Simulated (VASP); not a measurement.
Here is a VASP 6.6.1 calculation.

File INCAR:

```
PREC = Accurate ; ENCUT = 520
EDIFF = 1E-6 ; ISMEAR = 0
SIGMA = 0.05 ; LREAL = F
LASPH = T ; NELM = 120
ALGO = Normal ; ISIF = 2
LWAVE = F ; LCHARG = F
LDIPOL = T ; IDIPOL = 3
DIPOL = 0.5 0.5 0.258 ; GGA = PE
IVDW = 12 ; NBANDS = 16
GGA_COMPAT = F ; NELMDL = -8
```

The input KPOINTS:

```
Automatic mesh
0
Gamma
  9 9 1
```

POSCAR

```
ZnO
1.0
    3.2718507611      0.0000000000      0.0000000000
   -1.6359253806      2.8335058765      0.0000000000
    0.0000000000      0.0000000000     15.5000000000
Zn O
1 1
Direct
    0.3333333333      0.6666666667      0.2580645161
    0.6666666667      0.3333333333      0.2580645161
```

Potentials or basis: VASP PAW PBE potentials, release 64 (Zn, O).

Run with:

```sh
$ cat potpaw_PBE.64/Zn/POTCAR potpaw_PBE.64/O/POTCAR > POTCAR
$ mpirun -np 1 vasp_std > vasp.out
```

Problem. What does it give for the dispersion energy per atom?

Solution. -0.082 eV.

Problem. Predict the band gap on the k mesh.

Solution. 1.66 eV, direct.

The PBE+D3(BJ) single point behind this (2 atoms in its input) needed 79 s on one MPI rank of Intel Xeon 8259CL. The host was shared with other jobs.
